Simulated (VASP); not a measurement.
# WS3 (Pm-3m) in VASP: single point with PBE

Aim: the single point of WS3 with PBE.

Everything below comes from runs of VASP 6.6.1. Logs are shortened: lines on timing, memory, paths and dates and some standing lists are left out, and cuts for length are marked.

## 1. The cell of the first run

The structure is cubic, space group Pm-3m (No. 221). Conventional cell: a = 4.796 Å, b = 4.796 Å, c = 4.796 Å, α = 90.00°, β = 90.00°, γ = 90.00°. Within 3.2 Å of W (site symmetry m-3m) lie 6 S at 2.40 Å. S (site symmetry 4/mmm) has 2 W at 2.40 Å within 3.2 Å.

## 2. Single point, PBE, collinear spin, zero start

File INCAR:

```
SYSTEM = WS3
PREC = Accurate ; ENCUT = 500
EDIFF = 1E-6 ; ISMEAR = 0
SIGMA = 0.1 ; LREAL = .FALSE.
LASPH = .TRUE. ; NELM = 200
ALGO = Normal ; ISIF = 2
LWAVE = .FALSE. ; LCHARG = .FALSE.
ISPIN = 2 ; MAGMOM = 0 0 0 0
LORBIT = 11 ; LMAXMIX = 4
GGA = PE ; NBANDS = 28
GGA_COMPAT = .FALSE.
```

File KPOINTS:

```
regular mesh
0
G
  4 4 4
  0 0 0
```

File POSCAR:

```
WS3
1.0
    4.7958179850      0.0000000000      0.0000000000
    0.0000000000      4.7958179850      0.0000000000
    0.0000000000      0.0000000000      4.7958179850
W S
1 3
Direct
    0.0000000000      0.0000000000      0.0000000000
    0.0000000000      0.0000000000      0.5000000000
    0.0000000000      0.5000000000      0.0000000000
    0.5000000000      0.0000000000      0.0000000000
```

Potentials or basis: VASP PAW PBE potentials, release 64 (W_sv, S).

The run is started by

```bash
$ cat potpaw_PBE.64/W_sv/POTCAR potpaw_PBE.64/S/POTCAR > POTCAR
$ mpirun -np 1 vasp_std > vasp.out
```

OUTCAR:

```text
SYSTEM = WS3
   PREC = Accurate
   ENCUT = 500
   EDIFF = 1E-6
   ISMEAR = 0
   LREAL = .FALSE.
   LASPH = .TRUE.
   NELM = 200
   ISIF = 2
   ISPIN = 2
   LORBIT = 11
   GGA = PE

 ion  position               nearest neighbor table
   1  0.000  0.000  0.000-   2 2.40   3 2.40   4 2.40   2 2.40   3 2.40   4 2.40
   2  0.000  0.000  0.500-   1 2.40   1 2.40
   3  0.000  0.500  0.000-   1 2.40   1 2.40
   4  0.500  0.000  0.000-   1 2.40   1 2.40

  LATTYP: Found a simple cubic cell.
 ALAT       =     4.7958179850

  Lattice vectors:

 A1 = (   4.7958179850,   0.0000000000,   0.0000000000)
 A2 = (   0.0000000000,   4.7958179850,   0.0000000000)
 A3 = (   0.0000000000,   0.0000000000,   4.7958179850)

Analysis of symmetry for initial positions (statically):
=====================================================================
 Subroutine PRICEL returns:
 Original cell was already a primitive cell.

 Routine SETGRP: Setting up the symmetry group for a
 simple cubic supercell.

 Subroutine GETGRP returns: Found 48 space group operations
 (whereof 48 operations were pure point group operations)
 out of a pool of 48 trial point group operations.

The static configuration has the point symmetry O_h .

Analysis of symmetry for dynamics (positions and initial velocities):
=====================================================================
 Subroutine PRICEL returns:
 Original cell was already a primitive cell.

 Routine SETGRP: Setting up the symmetry group for a
 simple cubic supercell.

 Subroutine GETGRP returns: Found 48 space group operations
 (whereof 48 operations were pure point group operations)
 out of a pool of 48 trial point group operations.

The dynamic configuration has the point symmetry O_h .

Analysis of structural, dynamic, and magnetic symmetry:
=====================================================================
 Subroutine PRICEL returns:
 Original cell was already a primitive cell.

 Routine SETGRP: Setting up the symmetry group for a
 simple cubic supercell.

 Subroutine GETGRP returns: Found 48 space group operations
 (whereof 48 operations were pure point group operations)
 out of a pool of 48 trial point group operations.

The overall configuration has the point symmetry O_h .

 Subroutine INISYM returns: Found 48 space group operations
 (whereof 48 operations are pure point group operations),
 and found     1 'primitive' translations

----------------------------------------------------------------------------------------

                                     Primitive cell

  volume of cell :     110.3032

  direct lattice vectors                    reciprocal lattice vectors
     4.795817985  0.000000000  0.000000000     0.208515003  0.000000000  0.000000000
[... 112 lines left out ...]
   NGX = 17   NGY = 17   NGZ = 17

 number of electron      32.0000000 magnetization       0.0000048

 number of electron      32.0000000 magnetization      -0.0000001

 Free energy of the ion-electron system (eV)
  ---------------------------------------------------
  ext. energy  EPLUGINS =         0.00000000
  ---------------------------------------------------
  free energy    TOTEN  =       -25.26757024 eV

  energy without entropy =      -25.26756718  energy(sigma->0) =      -25.26756871

 E-fermi :   2.1773     XC(G=0):  -8.3053

 val. band max:        1.8800035640   @ k =   0.5000   0.2500   0.2500
 cond. band min:       2.4682763920   @ k =   0.5000   0.5000   0.0000
 fundamental gap:      0.5882728280
 Fermi energy:         2.1773383276

 spin component 1

 k-point     1 :       0.0000    0.0000    0.0000
  band No.  band energies     occupation
      1     -73.3042      1.00000
      2     -37.4162      1.00000
      3     -37.4162      1.00000
      4     -37.4162      1.00000
      5     -11.4017      1.00000
      6     -10.0000      1.00000
[... 299 lines left out ...]
     27      11.8275      0.00000
     28      11.8275      0.00000
 Fermi energy:         2.1773383276

 spin component 2

 k-point     1 :       0.0000    0.0000    0.0000
  band No.  band energies     occupation
      1     -73.3042      1.00000
      2     -37.4162      1.00000
      3     -37.4162      1.00000
      4     -37.4162      1.00000
      5     -11.4017      1.00000
      6     -10.0000      1.00000
[... 299 lines left out ...]
     27      11.8275      0.00000
     28      11.8275      0.00000

------------------------ aborting loop because EDIFF is reached ----------------------------------------

  FORCE on cell =-STRESS in cart. coord.  units (eV):
  Direction    XX          YY          ZZ          XY          YZ          ZX
  --------------------------------------------------------------------------------------
  -------------------------------------------------------------------------------------
  Total       -4.1065809     -4.1065809     -4.1065809      0.0000000      0.0000000     -0.0000000
  in kB      -59.6489621    -59.6489621    -59.6489621      0.0000000      0.0000000     -0.0000000
  external PRESSURE =     -59.6489621 kB  Pullay stress =       0.0000000 kB

 VOLUME and BASIS-vectors are now :
 -----------------------------------------------------------------------------
  energy-cutoff  :      500.00
  volume of cell :      110.30
      direct lattice vectors                 reciprocal lattice vectors
     4.795817985  0.000000000  0.000000000     0.208515003  0.000000000  0.000000000
     0.000000000  4.795817985  0.000000000     0.000000000  0.208515003  0.000000000
     0.000000000  0.000000000  4.795817985     0.000000000  0.000000000  0.208515003

 POSITION                                       TOTAL-FORCE (eV/Angst)
 -----------------------------------------------------------------------------------
      0.00000      0.00000      0.00000         0.000000      0.000000      0.000000
      0.00000      0.00000      2.39791         0.000000      0.000000      0.000000
      0.00000      2.39791      0.00000         0.000000      0.000000      0.000000
      2.39791      0.00000      0.00000         0.000000      0.000000      0.000000
 -----------------------------------------------------------------------------------
    total drift:                                0.000000     -0.000000     -0.000000

  FREE ENERGIE OF THE ION-ELECTRON SYSTEM (eV)
  ---------------------------------------------------
  free  energy   TOTEN  =       -25.2675702407 eV

  energy  without entropy=      -25.2675671828  energy(sigma->0) =      -25.26756871

 total charge

# of ion       s       p       d       tot
------------------------------------------
    1        2.314   6.296   3.123  11.734
    2        1.340   2.343   0.000   3.683
    3        1.340   2.343   0.000   3.683
    4        1.340   2.343   0.000   3.683
--------------------------------------------------
tot          6.335  13.324   3.123  22.782

 magnetization (x)

# of ion       s       p       d       tot
------------------------------------------
    1       -0.000  -0.000  -0.000  -0.000
    2       -0.000  -0.000   0.000  -0.000
    3       -0.000  -0.000   0.000  -0.000
    4       -0.000  -0.000   0.000  -0.000
--------------------------------------------------
tot         -0.000  -0.000  -0.000  -0.000
```

Wall time 95 s (1 thread of Intel Xeon (Emerald Rapids), shared host); peak memory 0.25 GiB.

What came out:

- Free energy: -25.2676 eV
- Pressure: -6.0 GPa
- Band gap on the k mesh: zero (filled and empty bands overlap)
- Net moment: 0.00 μB per cell
- Valence electrons inside the program's atomic spheres: W 11.73; S 3.68

Levels at points of the mesh, in eV from the Fermi level:
Spin up:
```
           k point  band 12  band 13  band 14  band 15  band 16  band 17  band 18  band 19  band 20  band 21
(0.00, 0.00, 0.00)    -1.38    -1.38    -0.99    -0.99    -0.99    -0.54    -0.54    -0.54     0.82     0.82
(0.50, 0.00, 0.00)    -3.23    -2.14    -1.35    -1.33    -0.69    -0.69     0.84     1.64     1.64     2.30
(0.50, 0.50, 0.00)    -3.19    -2.89    -1.71    -1.71     0.29     1.47     1.66     1.66     1.91     7.50
(0.50, 0.50, 0.50)    -4.46    -4.46     0.31     0.31     0.31     1.96     1.96     1.96     5.09     6.87
```
Spin down:
| k point | band 14 | band 15 | band 16 | band 17 | band 18 | band 19 |
| --- | --- | --- | --- | --- | --- | --- |
| (0.00, 0.00, 0.00) | -0.99 | -0.99 | -0.99 | -0.54 | -0.54 | -0.54 |
| (0.50, 0.00, 0.00) | -1.35 | -1.33 | -0.69 | -0.69 | 0.84 | 1.64 |
| (0.50, 0.50, 0.00) | -1.71 | -1.71 | 0.29 | 1.47 | 1.66 | 1.66 |
| (0.50, 0.50, 0.50) | 0.31 | 0.31 | 0.31 | 1.96 | 1.96 | 1.96 |

Caveat: the cell stands under tension; spin-orbit coupling is left out, which moves the levels of the heavy elements.

The gap in the log of VASP goes by the Fermi energy; the results here count the filled bands.